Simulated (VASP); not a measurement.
# Fe (Fm-3m) in VASP: a series of runs

Runs on Fe. Level: PBEsol. Tasks: single point.

Everything below comes from runs of VASP 6.6.1. Logs are shortened: lines on timing, memory, paths and dates and some standing lists are left out, and cuts for length are marked.

## Step 1: The cell of the first run

It takes space group Fm-3m (No. 225, cubic). The conventional cell has a = 3.531 Å, b = 3.531 Å, c = 3.531 Å, α = 90.00°, β = 90.00°, γ = 90.00°. Fe (site symmetry m-3m) has 12 Fe at 2.50 Å within 3.3 Å.

This isn't the form of Fe at room conditions, which is bcc.

## Step 2: Single point, PBEsol

Input file INCAR:

```
SYSTEM = Fe
  PREC = Accurate
  ENCUT = 600
  EDIFF = 1E-6
  ISMEAR = -1
  SIGMA = 0.1
  LREAL = .False.
  LASPH = .True.
  NELM = 120
  ALGO = Normal
  ISIF = 2
  LWAVE = .False.
  LCHARG = .False.
  GGA = PS
  ISYM = 0
  NBANDS = 15
  GGA_COMPAT = .False.
```

Input file KPOINTS:

```
Automatic mesh
0
Gamma
  6 11 11
  0 0 0
```

Input file POSCAR:

```
Fe
1.0
    0.0000000000      3.5310000000      3.5310000000
    1.7655000000      0.0000000000      1.7655000000
    1.7655000000      1.7655000000      0.0000000000
Fe
2
Direct
    0.0000000000      0.0000000000      0.0000000000
    0.5000000000      0.0000000000      0.0000000000
```

Potentials or basis: VASP PAW PBE potentials, release 64 (Fe).

Started as:

```console
> cat potpaw_PBE.64/Fe/POTCAR > POTCAR
> mpirun -np 1 vasp_std > vasp.out
```

OUTCAR:

```text
SYSTEM = Fe
   PREC = Accurate
   ENCUT = 600
   EDIFF = 1E-6
   ISMEAR = -1
   LREAL = .False.
   LASPH = .True.
   NELM = 120
   ISIF = 2
   GGA = PS
   ISYM = 0

 ion  position               nearest neighbor table
   1  0.000  0.000  0.000-   2 2.50   2 2.50   2 2.50   2 2.50   2 2.50   2 2.50
   2  0.500  0.000  0.000-   1 2.50   1 2.50   1 2.50   1 2.50   1 2.50   1 2.50

IMPORTANT INFORMATION: All symmetrisations will be switched off!
NOSYMM: (Re-)initialisation of all symmetry stuff for point group C_1.

----------------------------------------------------------------------------------------

                                     Primitive cell

  volume of cell :      22.0122

  direct lattice vectors                    reciprocal lattice vectors
     0.000000000  3.531000000  3.531000000    -0.141602945  0.141602945  0.141602945
     1.765500000  0.000000000  1.765500000     0.283205891 -0.283205891  0.283205891
     1.765500000  1.765500000  0.000000000     0.283205891  0.283205891 -0.283205891

  length of vectors
     4.993588089  2.496794044  2.496794044     0.245263496  0.490526992  0.490526992

  position of ions in fractional coordinates (direct lattice)
     0.000000000  0.000000000  0.000000000
     0.500000000  0.000000000  0.000000000

  ion indices of the primitive-cell ions
   primitive index   ion index
                 1           1
                 2           2

----------------------------------------------------------------------------------------

 KPOINTS: Automatic mesh

Automatic generation of k-mesh.
 Grid dimensions read from file:
 generate k-points for:    6   11   11

 Generating k-lattice:

  Cartesian coordinates                     Fractional coordinates (reciprocal lattice)
    -0.023600491  0.023600491  0.023600491     0.166666667  0.000000000  0.000000000
     0.025745990 -0.025745990  0.025745990     0.000000000  0.090909091  0.000000000
     0.025745990  0.025745990 -0.025745990     0.000000000  0.000000000  0.090909091

  Length of vectors
     0.040877249  0.044593363  0.044593363

  Shift w.r.t. Gamma in fractional coordinates (k-lattice)
     0.000000000  0.000000000  0.000000000

 -----------------------------------------------------------------------------
|                                                                             |
|           W    W    AA    RRRRR   N    N  II  N    N   GGGG   !!!           |
|           W    W   A  A   R    R  NN   N  II  NN   N  G    G  !!!           |
|           W    W  A    A  R    R  N N  N  II  N N  N  G       !!!           |
|           W WW W  AAAAAA  RRRRR   N  N N  II  N  N N  G  GGG   !            |
|           WW  WW  A    A  R   R   N   NN  II  N   NN  G    G                |
|           W    W  A    A  R    R  N    N  II  N    N   GGGG   !!!           |
|                                                                             |
|     Your reciprocal lattice and k-lattice belong to different lattice       |
|     classes:                                                                |
|                                                                             |
|        The reciprocal lattice is rhombohedral (trigonal),                   |
|        whereas your k-lattice is base-centered monoclinic.                  |
|                                                                             |
|     Results are often still useful ...                                      |
|                                                                             |
 -----------------------------------------------------------------------------

 WARNING: IBZKPT: internal override: KBLOWUP is changed to .FALSE.
      ... skipping the blow-up phase ...

 Subroutine IBZKPT returns following result:
 ===========================================

 Found    364 irreducible k-points:

 Following reciprocal coordinates:
            Coordinates               Weight
  0.000000  0.000000  0.000000      1.000000
  0.166667  0.000000  0.000000      2.000000
  0.333333  0.000000  0.000000      2.000000
  0.500000  0.000000  0.000000      1.000000
  0.000000  0.090909  0.000000      2.000000
  0.166667  0.090909  0.000000      2.000000
[... 16 lines left out ...]
  0.000000  0.363636  0.000000      2.000000
  0.166667  0.363636  0.000000      2.000000
 [... further k-points ...]
   k-points           NKPTS =    364   k-points in BZ     NKDIM =    364   number of bands    NBANDS=     15
   number of dos      NEDOS =    301   number of ions     NIONS =      2
   total plane-waves  NPLWV =  16000
   dimension x,y,z NGX =    40 NGY =   20 NGZ =   20
   dimension x,y,z NGXF=    80 NGYF=   40 NGZF=   40
   ions per type =               2
   NGX,Y,Z   is equivalent  to a cutoff of  13.32, 13.32, 13.32 a.u.
   NGXF,Y,Z  is equivalent  to a cutoff of  26.63, 26.63, 26.63 a.u.
 SYSTEM =  Fe
   PREC   = accura    normal or accurate (medium, high low for compatibility)
   ISTART =      0    job   : 0-new  1-cont  2-samecut
   ICHARG =      2    charge: 1-file 2-atom 10-const
   ISPIN  =      1    spin polarized calculation?
   LNONCOLLINEAR =      F non collinear calculations
   LSORBIT =      F    spin-orbit coupling
   LASPH  =      T    aspherical Exc in radial PAW
   ENCUT  =  600.0 eV  44.10 Ry    6.64 a.u.   9.97  4.99  4.99*2*pi/ulx,y,z
   NELM   =    120;   NELMIN=  2; NELMDL= -5     # of ELM steps
   EDIFF  = 0.1E-05   stopping-criterion for ELM
   LREAL  =      F    real-space projection
   EDIFFG = 0.1E-04   stopping-criterion for IOM
   NSW    =      0    number of steps for IOM
   IBRION =     -1    ionic relax: 0-MD 1-quasi-New 2-CG
   NFREE  =      0    steps in history (QN), initial steepest desc. (CG)
   ISIF   =      2    stress and relaxation
   ISYM   =      0    0-nonsym 1-usesym 2-fastsym
   POTIM  = 0.5000    time-step for ionic-motion
   TEBEG  =    0.0;   TEEND  =   0.0 temperature during run
   PSTRESS=    0.0 pullay stress
   NELECT =      16.0000    total number of electrons
   NUPDOWN=      -1.0000    fix difference up-down
   EMIN   =  10.00;   EMAX   =-10.00  energy-range for DOS
   EFERMI =   0.00;   METHOD = LEGACY
   ISMEAR =    -1;   SIGMA  =   0.10  broadening in eV -4-tet -1-fermi 0-gaus
   EFERMI_NEDOS =   21; number of points for ismear=-14 and -15
   IALGO  =     38    algorithm
   IMIX   =      4    mixing-type and parameters
     AMIX     =   0.40;   BMIX     =  1.00
     AMIX_MAG =   1.60;   BMIX_MAG =  1.00
  volume/ion in A,a.u.               =      11.01        74.27
  Fermi-wavevector in a.u.,A,eV,Ry     =   1.471952  2.781587 29.478980  2.166644
  Thomas-Fermi vector in A             =   2.587026
   LORBIT       =      0    0 simple, 1 ext, 2 COOP (PROOUT), +10 PAW based schemes
   GGA     = PS    functional components
   LHFCALC =     F    Hartree Fock is set to
   AEXX    =    0.0000 exact exchange contribution
   IVDW    =     0    specifies the selected vdW correction
   LEPSILON=     F    determine dielectric tensor
   LRPA    =     F    only Hartree local field effects (RPA)
 non-spin polarized calculation
  energy-cutoff  :      600.00
  volume of cell :       22.01
 maximum number of plane-waves:       748
   NGX = 19   NGY =  9   NGZ =  9

 number of electron      15.9999991 magnetization

 Free energy of the ion-electron system (eV)
  ---------------------------------------------------
  ext. energy  EPLUGINS =         0.00000000
  ---------------------------------------------------
  free energy    TOTEN  =       -17.54978490 eV

  energy without entropy =      -17.42389640  energy(sigma->0) =      -17.48684065

 E-fermi :   5.8501     XC(G=0): -13.5061

 val. band max:        5.8488603698   @ k =  -0.1667   0.2727   0.0000
 cond. band min:       5.8524325916   @ k =  -0.1667   0.0000   0.0909
 fundamental gap:      0.0035722218
 Fermi energy:         5.8501343145

 k-point     1 :       0.0000    0.0000    0.0000
  band No.  band energies     occupation
      1      -2.6093      2.00000
      2       1.3853      2.00000
      3       4.3057      2.00000
      4       4.3058      2.00000
      5       4.3820      2.00000
      6       4.3834      2.00000
      7       4.3836      2.00000
      8       5.7876      1.30266
      9       5.7878      1.30198
     10       6.0268      0.29193
     11       6.7477      0.00025
     12       6.7481      0.00025
     13      13.4709      0.00000
     14      27.1633      0.00000
     15      28.5569      0.00000

 k-point     2 :       0.1667    0.0000    0.0000
  band No.  band energies     occupation
      1      -2.3311      2.00000
      2       1.2796      2.00000
      3       4.2849      2.00000
      4       4.3609      2.00000
      5       4.3609      2.00000
      6       4.4591      2.00000
      7       4.4593      2.00000
      8       5.2600      1.99454
      9       5.7532      1.44987
     10       5.7534      1.44916
     11       6.6135      0.00097
     12       6.6139      0.00096
     13      14.8008      0.00000
     14      27.4014      0.00000
     15      28.0525      0.00000

 k-point     3 :       0.3333    0.0000    0.0000
  band No.  band energies     occupation
      1      -1.5351      2.00000
      2       0.7408      2.00000
      3       4.0576      2.00000
      4       4.2004      2.00000
      5       4.5005      2.00000
      6       4.5005      2.00000
      7       4.6100      1.99999
      8       4.6101      1.99999
      9       5.7272      1.54752
     10       5.7274      1.54656
     11       6.2742      0.02839
     12       6.2746      0.02827
     13      17.7522      0.00000
     14      25.1666      0.00000
     15      28.0491      0.00000

 k-point     4 :       0.5000    0.0000    0.0000
  band No.  band energies     occupation
      1      -0.3744      2.00000
      2      -0.3743      2.00000
      3       3.8977      2.00000
      4       3.8977      2.00000
      5       4.6337      1.99999
      6       4.6338      1.99999
      7       4.6338      1.99999
      8       4.6338      1.99999
      9       5.9036      0.73874
     10       5.9036      0.73863
     11       5.9040      0.73696
     12       5.9040      0.73685
     13      21.3516      0.00000
     14      21.3516      0.00000
     15      28.8854      0.00000
[... 307 lines left out ...]
 k-point    22 :      -0.1667    0.2727    0.0000
  band No.  band energies     occupation
      1       0.5552      2.00000
      2       1.6842      2.00000
      3       2.7037      2.00000
      4       3.8293      2.00000
      5       4.4837      2.00000
      6       4.6724      1.99998
      7       4.7340      1.99997
      8       5.7541      1.44628
      9       5.8489      1.00637
     10       6.5736      0.00144
     11       6.7455      0.00026
     12       7.5736      0.00000
     13      19.2761      0.00000
     14      19.4389      0.00000
     15      22.2760      0.00000

 k-point    23 :       0.0000    0.3636    0.0000
  band No.  band energies     occupation
      1       1.0123      2.00000
      2       1.7047      2.00000
      3       2.3476      2.00000
      4       4.4412      2.00000
      5       4.4425      2.00000
      6       4.5170      2.00000
      7       5.5650      1.89076
      8       6.2846      0.02561
      9       6.4129      0.00717
     10       6.4155      0.00698
     11       6.8821      0.00007
     12       9.5327      0.00000
     13      16.5728      0.00000
     14      17.9784      0.00000
     15      18.8583      0.00000

 k-point    24 :       0.1667    0.3636    0.0000
  band No.  band energies     occupation
      1       0.9589      2.00000
      2       2.0640      2.00000
      3       2.5503      2.00000
      4       3.9399      2.00000
      5       4.3863      2.00000
      6       4.6355      1.99999
      7       4.9306      1.99980
      8       6.0677      0.20398
      9       6.4135      0.00713
     10       6.4949      0.00316
     11       6.7441      0.00026
     12      11.8759      0.00000
     13      15.3396      0.00000
     14      17.5782      0.00000
     15      17.7844      0.00000

 [... further k-points ...]

------------------------ aborting loop because EDIFF is reached ----------------------------------------

  FORCE on cell =-STRESS in cart. coord.  units (eV):
  Direction    XX          YY          ZZ          XY          YZ          ZX
  --------------------------------------------------------------------------------------
  -------------------------------------------------------------------------------------
  Total       -3.6995079     -3.6514362     -3.6514387      0.0069814      0.0061654      0.0069843
  in kB     -269.2721172   -265.7731718   -265.7733591      0.5081477      0.4487566      0.5083593
  external PRESSURE =    -266.9395494 kB  Pullay stress =       0.0000000 kB

 VOLUME and BASIS-vectors are now :
 -----------------------------------------------------------------------------
  energy-cutoff  :      600.00
  volume of cell :       22.01
      direct lattice vectors                 reciprocal lattice vectors
     0.000000000  3.531000000  3.531000000    -0.141602945  0.141602945  0.141602945
     1.765500000  0.000000000  1.765500000     0.283205891 -0.283205891  0.283205891
     1.765500000  1.765500000  0.000000000     0.283205891  0.283205891 -0.283205891

 POSITION                                       TOTAL-FORCE (eV/Angst)
 -----------------------------------------------------------------------------------
      0.00000      0.00000      0.00000         0.000001     -0.000001     -0.000001
      0.00000      1.76550      1.76550        -0.000001      0.000001      0.000001
 -----------------------------------------------------------------------------------
    total drift:                                0.000001     -0.000000      0.000000

  FREE ENERGIE OF THE ION-ELECTRON SYSTEM (eV)
  ---------------------------------------------------
  free  energy   TOTEN  =       -17.5497848991 eV

  energy  without entropy=      -17.4238964050  energy(sigma->0) =      -17.48684065
```

It took 46 s on 1 thread of Intel Xeon 6975P-C (Granite Rapids), shared host; peak memory 0.24 GiB.

Results:

```yaml
Free_energy: -17.5498 eV
Pressure: -26.7 GPa
Band_gap_on_the_k_mesh: zero (bands 8 and 9 overlap by 1.56 eV)
```

Levels at points of the mesh, in eV from the Fermi level:
```tsv
k point	band 6	band 7	band 8	band 9	band 10	band 11
(0.00, 0.00, 0.00)	-1.47	-1.47	-0.06	-0.06	0.18	0.90
(0.50, 0.00, 0.00)	-1.22	-1.22	-1.22	0.05	0.05	0.05
```

Caveat: the cell stands under tension; the PAW data sets were made with another functional, which shifts forces and pressure a little; the run has no spin polarisation. Spin polarisation is off, so any magnetic state and its effect on volume and gap are missing.

[end of part 1 of 3]
